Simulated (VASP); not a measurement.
# Al (Im-3m) in VASP: notebook

The runs below take Al through single point, with PBEsol.

Everything below comes from runs of VASP 6.6.1. Logs are shortened: lines on timing, memory, paths and dates and some standing lists are left out, and cuts for length are marked.

## Step 1: The cell of the first run

Symmetry: Im-3m, No. 229, cubic system. The conventional cell has a = 2.564 Å, b = 2.564 Å, c = 2.564 Å, α = 90.00°, β = 90.00°, γ = 90.00°. Within 2.9 Å of Al (site symmetry m-3m) lie 14 Al at 2.22 to 2.56 Å.

## Step 2: Single point, PBEsol

The input, INCAR:

```
SYSTEM = Al
ALGO     = Normal         ! electronic algorithm
EDIFF    = 1E-6           ! SCF threshold, eV
ENCUT    = 500            ! plane-wave cutoff, eV
GGA      = PS             ! functional
GGA_COMPAT= .FALSE.      
ISIF     = 2              ! what is computed and relaxed
ISMEAR   = 0              ! smearing method
LASPH    = .TRUE.         ! aspherical terms in the spheres
LCHARG   = .TRUE.         ! write CHGCAR
LELF     = .TRUE.         ! ELF
LREAL    = .FALSE.        ! projectors in reciprocal space
LVHAR    = .TRUE.       
LWAVE    = .FALSE.        ! write WAVECAR
NBANDS   = 8              ! bands
NELM     = 120            ! most SCF steps
PREC     = Accurate       ! precision mode
SIGMA    = 0.1            ! smearing width, eV
```

The input, KPOINTS:

```
k-points
0
G
  10 10 10
  0 0 0
```

The input, POSCAR:

```
Al
1.0
   -1.2821166809      1.2821166809      1.2821166809
    1.2821166809     -1.2821166809      1.2821166809
    1.2821166809      1.2821166809     -1.2821166809
Al
1
Direct
    0.0000000000      0.0000000000      0.0000000000
```

Potentials or basis: VASP PAW PBE potentials, release 64 (Al).

The run is started by

```sh
$ cat potpaw_PBE.64/Al/POTCAR > POTCAR
$ mpirun -np 1 vasp_std > vasp.out
```

OUTCAR:

```text
SYSTEM = Al
   EDIFF = 1E-6
   ENCUT = 500
   GGA = PS
   ISIF = 2
   ISMEAR = 0
   LASPH = .TRUE.
   LREAL = .FALSE.
   NELM = 120
   PREC = Accurate

 ion  position               nearest neighbor table
   1  0.000  0.000  0.000-

  LATTYP: Found a body centered cubic cell.
 ALAT       =     2.5642333618

  Lattice vectors:

 A1 = (  -1.2821166809,   1.2821166809,   1.2821166809)
 A2 = (   1.2821166809,  -1.2821166809,   1.2821166809)
 A3 = (   1.2821166809,   1.2821166809,  -1.2821166809)

Analysis of symmetry for initial positions (statically):
=====================================================================
 Subroutine PRICEL returns:
 Original cell was already a primitive cell.

 Routine SETGRP: Setting up the symmetry group for a
 body centered cubic supercell.

 Subroutine GETGRP returns: Found 48 space group operations
 (whereof 48 operations were pure point group operations)
 out of a pool of 48 trial point group operations.

The static configuration has the point symmetry O_h .

Analysis of symmetry for dynamics (positions and initial velocities):
=====================================================================
 Subroutine PRICEL returns:
 Original cell was already a primitive cell.

 Routine SETGRP: Setting up the symmetry group for a
 body centered cubic supercell.

 Subroutine GETGRP returns: Found 48 space group operations
 (whereof 48 operations were pure point group operations)
 out of a pool of 48 trial point group operations.

The dynamic configuration has the point symmetry O_h .

 Subroutine INISYM returns: Found 48 space group operations
 (whereof 48 operations are pure point group operations),
 and found     1 'primitive' translations

----------------------------------------------------------------------------------------

                                     Primitive cell

  volume of cell :       8.4303

  direct lattice vectors                    reciprocal lattice vectors
    -1.282116681  1.282116681  1.282116681     0.000000000  0.389980107  0.389980107
     1.282116681 -1.282116681  1.282116681     0.389980107  0.000000000  0.389980107
     1.282116681  1.282116681 -1.282116681     0.389980107  0.389980107  0.000000000

  length of vectors
     2.220691233  2.220691233  2.220691233     0.551515156  0.551515156  0.551515156

  position of ions in fractional coordinates (direct lattice)
     0.000000000  0.000000000  0.000000000

  ion indices of the primitive-cell ions
   primitive index   ion index
                 1           1

----------------------------------------------------------------------------------------

 KPOINTS: k-points

Automatic generation of k-mesh.
 Grid dimensions read from file:
 generate k-points for:   10   10   10

 Generating k-lattice:

  Cartesian coordinates                     Fractional coordinates (reciprocal lattice)
     0.000000000  0.038998011  0.038998011     0.100000000  0.000000000  0.000000000
     0.038998011  0.000000000  0.038998011     0.000000000  0.100000000  0.000000000
     0.038998011  0.038998011  0.000000000     0.000000000  0.000000000  0.100000000

  Length of vectors
     0.055151516  0.055151516  0.055151516

  Shift w.r.t. Gamma in fractional coordinates (k-lattice)
     0.000000000  0.000000000  0.000000000

 Subroutine IBZKPT returns following result:
 ===========================================

 Found     47 irreducible k-points:

 Following reciprocal coordinates:
            Coordinates               Weight
  0.000000  0.000000  0.000000      1.000000
  0.100000  0.000000  0.000000     12.000000
  0.200000  0.000000  0.000000     12.000000
  0.300000  0.000000  0.000000     12.000000
  0.400000  0.000000  0.000000     12.000000
  0.500000  0.000000  0.000000      6.000000
[... 16 lines left out ...]
  0.300000  0.300000  0.100000      8.000000
 -0.300000  0.300000  0.100000     24.000000
 [... further k-points ...]
   k-points           NKPTS =     47   k-points in BZ     NKDIM =     47   number of bands    NBANDS=      8
   number of dos      NEDOS =    301   number of ions     NIONS =      1
   total plane-waves  NPLWV =   4096
   dimension x,y,z NGX =    16 NGY =   16 NGZ =   16
   dimension x,y,z NGXF=    32 NGYF=   32 NGZF=   32
   ions per type =               1
   NGX,Y,Z   is equivalent  to a cutoff of  11.98, 11.98, 11.98 a.u.
   NGXF,Y,Z  is equivalent  to a cutoff of  23.96, 23.96, 23.96 a.u.
 SYSTEM =  Al
   PREC   = accura    normal or accurate (medium, high low for compatibility)
   ISTART =      0    job   : 0-new  1-cont  2-samecut
   ICHARG =      2    charge: 1-file 2-atom 10-const
   ISPIN  =      1    spin polarized calculation?
   LNONCOLLINEAR =      F non collinear calculations
   LSORBIT =      F    spin-orbit coupling
   LASPH  =      T    aspherical Exc in radial PAW
   ENCUT  =  500.0 eV  36.75 Ry    6.06 a.u.   4.05  4.05  4.05*2*pi/ulx,y,z
   NELM   =    120;   NELMIN=  2; NELMDL= -5     # of ELM steps
   EDIFF  = 0.1E-05   stopping-criterion for ELM
   LREAL  =      F    real-space projection
   EDIFFG = 0.1E-04   stopping-criterion for IOM
   NSW    =      0    number of steps for IOM
   IBRION =     -1    ionic relax: 0-MD 1-quasi-New 2-CG
   NFREE  =      0    steps in history (QN), initial steepest desc. (CG)
   ISIF   =      2    stress and relaxation
   ISYM   =      2    0-nonsym 1-usesym 2-fastsym
   POTIM  = 0.5000    time-step for ionic-motion
   TEBEG  =    0.0;   TEEND  =   0.0 temperature during run
   PSTRESS=    0.0 pullay stress
   NELECT =       3.0000    total number of electrons
   NUPDOWN=      -1.0000    fix difference up-down
   EMIN   =  10.00;   EMAX   =-10.00  energy-range for DOS
   EFERMI =   0.00;   METHOD = LEGACY
   ISMEAR =     0;   SIGMA  =   0.10  broadening in eV -4-tet -1-fermi 0-gaus
   EFERMI_NEDOS =   21; number of points for ismear=-14 and -15
   IALGO  =     38    algorithm
   IMIX   =      4    mixing-type and parameters
     AMIX     =   0.40;   BMIX     =  1.00
     AMIX_MAG =   1.60;   BMIX_MAG =  1.00
  volume/ion in A,a.u.               =       8.43        56.89
  Fermi-wavevector in a.u.,A,eV,Ry     =   1.160115  2.192299 18.311629  1.345867
  Thomas-Fermi vector in A             =   2.296701
   LORBIT       =      0    0 simple, 1 ext, 2 COOP (PROOUT), +10 PAW based schemes
   GGA     = PS    functional components
   LHFCALC =     F    Hartree Fock is set to
   AEXX    =    0.0000 exact exchange contribution
   IVDW    =     0    specifies the selected vdW correction
   LEPSILON=     F    determine dielectric tensor
   LRPA    =     F    only Hartree local field effects (RPA)
 non-spin polarized calculation
 Gauss-broadening in eV      SIGMA  =   0.10
  energy-cutoff  :      500.00
  volume of cell :        8.43
 maximum number of plane-waves:       236
   NGX =  7   NGY =  7   NGZ =  7

 number of electron       3.0000000 magnetization

 Free energy of the ion-electron system (eV)
  ---------------------------------------------------
  ext. energy  EPLUGINS =         0.00000000
  ---------------------------------------------------
  free energy    TOTEN  =        -1.11002183 eV

  energy without entropy =       -1.10770817  energy(sigma->0) =       -1.10886500

 E-fermi :  16.8200     XC(G=0): -13.0115

 val. band max:       16.8085939488   @ k =   0.3000   0.2000   0.2000
 cond. band min:      16.9414050021   @ k =  -0.4000   0.4000   0.2000
 fundamental gap:      0.1328110533
 Fermi energy:        16.8200103632

 k-point     1 :       0.0000    0.0000    0.0000
  band No.  band energies     occupation
      1       0.5536      2.00000
      2      35.1790      0.00000
      3      35.1790      0.00000
      4      35.1790      0.00000
      5      39.6152      0.00000
      6      39.6152      0.00000
      7      42.5244      0.00000
      8      42.5244      0.00000

 k-point     2 :       0.1000    0.0000    0.0000
  band No.  band energies     occupation
      1       0.9998      2.00000
      2      31.8760      0.00000
      3      33.4422      0.00000
      4      34.7610      0.00000
      5      37.6973      0.00000
      6      37.7790      0.00000
      7      44.3251      0.00000
      8      44.7935      0.00000

 k-point     3 :       0.2000    0.0000    0.0000
  band No.  band energies     occupation
      1       2.3213      2.00000
      2      25.9797      0.00000
      3      30.8150      0.00000
      4      33.9131      0.00000
      5      35.4743      0.00000
      6      37.5290      0.00000
      7      44.8009      0.00000
      8      45.2162      0.00000

 k-point     4 :       0.3000    0.0000    0.0000
  band No.  band energies     occupation
      1       4.4671      2.00000
      2      20.4402      0.00000
      3      28.7372      0.00000
      4      33.1407      0.00000
      5      33.8838      0.00000
      6      36.9993      0.00000
      7      45.9341      0.00000
      8      46.0681      0.00000

 k-point     5 :       0.4000    0.0000    0.0000
  band No.  band energies     occupation
      1       7.3448      2.00000
      2      15.5521      2.00000
      3      27.4533      0.00000
      4      32.6454      0.00000
      5      32.9509      0.00000
      6      36.3056      0.00000
      7      46.6717      0.00000
      8      48.8123      0.00000
[... 177 lines left out ...]
 k-point    22 :      -0.2000    0.2000    0.1000
  band No.  band energies     occupation
      1       2.7560      2.00000
      2      26.1911      0.00000
      3      29.0134      0.00000
      4      31.7769      0.00000
      5      36.0897      0.00000
      6      37.9196      0.00000
      7      43.2337      0.00000
      8      47.1419      0.00000

 k-point    23 :       0.3000    0.3000    0.1000
  band No.  band energies     occupation
      1      13.4315      2.00000
      2      13.4315      2.00000
      3      16.9680      0.03640
      4      25.6936      0.00000
      5      44.8041      0.00000
      6      44.8041      0.00000
      7      48.2753      0.00000
      8      53.1972      0.00000

 k-point    24 :      -0.3000    0.3000    0.1000
  band No.  band energies     occupation
      1       4.8877      2.00000
      2      20.7469      0.00000
      3      27.1961      0.00000
      4      30.9869      0.00000
      5      35.3687      0.00000
      6      38.2787      0.00000
      7      41.7614      0.00000
      8      49.6319      0.00000

 [... further k-points ...]
[... 5 lines left out ...]
  --------------------------------------------------------------------------------------
  -------------------------------------------------------------------------------------
  Total       10.5995688     10.5995688     10.5995688      0.0000000     -0.0000000      0.0000000
  in kB     2014.4483536   2014.4483536   2014.4483536      0.0000000     -0.0000000      0.0000000
  external PRESSURE =    2014.4483536 kB  Pullay stress =       0.0000000 kB

 VOLUME and BASIS-vectors are now :
 -----------------------------------------------------------------------------
  energy-cutoff  :      500.00
  volume of cell :        8.43
      direct lattice vectors                 reciprocal lattice vectors
    -1.282116681  1.282116681  1.282116681     0.000000000  0.389980107  0.389980107
     1.282116681 -1.282116681  1.282116681     0.389980107  0.000000000  0.389980107
     1.282116681  1.282116681 -1.282116681     0.389980107  0.389980107  0.000000000

 POSITION                                       TOTAL-FORCE (eV/Angst)
 -----------------------------------------------------------------------------------
      0.00000      0.00000      0.00000         0.000000     -0.000000     -0.000000
 -----------------------------------------------------------------------------------
    total drift:                               -0.000000      0.000000      0.000000

  FREE ENERGIE OF THE ION-ELECTRON SYSTEM (eV)
  ---------------------------------------------------
  free  energy   TOTEN  =        -1.1100218278 eV

  energy  without entropy=       -1.1077081687  energy(sigma->0) =       -1.10886500
```

Wall time 1.9 s (1 thread of Intel Xeon 6975P-C, shared host); peak memory 0.11 GiB.

What came out:

* Free energy: -1.1100 eV
* Pressure: 201.4 GPa

Levels at points of the mesh, in eV from the Fermi level:
| k point | band 1 | band 2 | band 3 | band 4 | band 5 |
| --- | --- | --- | --- | --- | --- |
| (0.00, 0.00, 0.00) | -16.27 | 18.36 | 18.36 | 18.36 | 22.80 |
| (0.50, 0.00, 0.00) | -6.70 | -4.70 | 10.20 | 15.66 | 15.82 |
| (0.50, 0.50, 0.50) | 1.60 | 1.60 | 4.18 | 4.18 | 4.18 |

Caveat: the PAW data sets were made with another functional, which shifts forces and pressure a little.

## Step 3: Single point, PBEsol

This run uses another cell than the first one, of 16.60 Å³/atom, 1.970 times its volume.

The input, INCAR:

```
SYSTEM = Al
  ALGO = Normal
  EDIFF = 1E-6
  ENCUT = 500
  GGA = PS
  GGA_COMPAT = .False.
  ISIF = 2
  ISMEAR = 0
  LASPH = .True.
  LCHARG = .True.
  LELF = .True.
  LREAL = .False.
  LVHAR = .True.
  LWAVE = .False.
  NBANDS = 8
  NELM = 120
  PREC = Accurate
  SIGMA = 0.1
```

The input, KPOINTS:

```
k-points
0
Gamma
  10 10 10
  0 0 0
```

The input, POSCAR:

```
Al
1.0
   -1.6071294750      1.6071294750      1.6071294750
    1.6071294750     -1.6071294750      1.6071294750
    1.6071294750      1.6071294750     -1.6071294750
Al
1
Direct
    0.0000000000      0.0000000000      0.0000000000
```

Potentials or basis: VASP PAW PBE potentials, release 64 (Al).

The run is started by

```sh
$ cat potpaw_PBE.64/Al/POTCAR > POTCAR
$ mpirun -np 1 vasp_std > vasp.out
```

Run time: 3.3 s. Hardware: 1 thread of Intel Xeon 6975P-C, shared host; peak memory 0.12 GiB.

Results (log left out):

```
Free energy : -4.0097 eV
Pressure    : 0.4 GPa
```

Levels at points of the mesh, in eV from the Fermi level:
```tsv
k point	band 1	band 2	band 3	band 4
(0.00, 0.00, 0.00)	-11.05	13.23	13.23	13.23
(0.50, 0.00, 0.00)	-4.27	-3.82	8.14	8.27
(0.50, 0.50, 0.50)	1.88	1.88	1.88	3.01
```

Caveat: the PAW data sets were made with another functional, which shifts forces and pressure a little.
